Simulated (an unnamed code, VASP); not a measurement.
Two plane-wave programs on Ga2SnTe2

The input INCAR:

```
SYSTEM = Ga2SnTe2
ALGO = Fast
EDIFF = 1E-6
ENCUT = 520
GGA = PE
ISIF = 2
ISMEAR = 0
LASPH = .TRUE.
LCHARG = .FALSE.
LREAL = .FALSE.
LWAVE = .FALSE.
NBANDS = 34
NELM = 100
PREC = Accurate
SIGMA = 0.1
```

File KPOINTS:

```
k-points
0
G
  10 10 6
  0 0 0
```

File POSCAR:

```
Ga2SnTe2
1.0
    4.1018332399      0.0000000000      0.0000000000
    0.0000000000      4.1018332399      0.0000000000
    0.0000000000      0.0000000000      8.1762945458
Ga Sn Te
2 1 2
Direct
    0.0000000000      0.5000000000      0.5000000000
    0.5000000000      0.0000000000      0.5000000000
    0.0000000000      0.0000000000      0.0000000000
    0.5000000000      0.5000000000      0.2115195695
    0.5000000000      0.5000000000      0.7884804305
```

Input for the unnamed code:

```yaml
crystal:
  lattice:
    - [4.1018332399, 0.0, 0.0]
    - [0.0, 4.1018332399, 0.0]
    - [0.0, 0.0, 8.1762945458]
  atoms:
    - { symbol: Ga, position: [0.0, 0.5, 0.5] }
    - { symbol: Ga, position: [0.5, 0.0, 0.5] }
    - { symbol: Sn, position: [0.0, 0.0, 0.0] }
    - { symbol: Te, position: [0.5, 0.5, 0.2115195695] }
    - { symbol: Te, position: [0.5, 0.5, 0.7884804305] }
basis:
  ecutwfc: 420
kpoints:
  mp_grid: { grid: [10, 10, 6] }
  band_path:
    path:
      - [[0.0, 0.0, 0.0], [0.0, 0.5, 0.0], [0.5, 0.5, 0.0], [0.0, 0.0, 0.0], [0.0, 0.0, 0.5], [0.0, 0.5, 0.5], [0.5, 0.5, 0.5], [0.0, 0.0, 0.5]]
      - [[0.0, 0.5, 0.0], [0.0, 0.5, 0.5]]
      - [[0.5, 0.5, 0.0], [0.5, 0.5, 0.5]]
    npoints: 14
hamiltonian:
  xc: pbe
scf:
  occupations: { method: gaussian, width: 0.1 }
  n_extra_bands: 12
output:
  forces: true
  stress: true
  eigenvalues: true
  populations: true
  dos: { projected: true, de: 0.02, nscf_kmesh: { grid: [12, 12, 8] } }
  bader: true
  write_density: true
  write_potential: true
  elf: true
  volumetric_format: npy
```

Alike in both runs: task single point; functional PBE; k mesh 10 × 10 × 6; occupations gaussian, width 0.1 eV; no spin polarisation.

|  | VASP | unnamed code |
| --- | --- | --- |
| version | VASP 6.6.1 | unnamed code |
| potentials or method | VASP PAW PBE potentials, release 64 (Ga_d, Sn_d, Te) | scalar-relativistic, plane waves, PAW |
| plane-wave cutoff (eV) | 520 | 420 |
| valence electrons in the cell | 52 | 72 |

|  | VASP | unnamed code | unnamed code less VASP |
| --- | --- | --- | --- |
| gap on the k mesh at the Fermi level (eV) | none | none | - |
| pressure (GPa) | 0.0 | 0.0 | +0.01 |

A gap of «none» marks a metal or a gap that the smearing closes. VASP's potentials hold 52 valence electrons a cell and the unnamed code's 72, so a difference there can come from the potentials and not from the codes.

Neither program's run includes spin-orbit coupling.

Run times:

- unnamed code: 58 s of wall time on 1 thread of an Intel Xeon 6975P-C (Granite Rapids), started by `dft run input.yaml --threads 1 --pin off --max-ram 2560MiB --backend cpu --events-out ev --progress --plain --runs-dir out`.

Each time is that of a single run on a host shared with other jobs, which can slow it. A time includes anything else that the run computed. The unnamed code was a development build. These times show the scale of the cost.
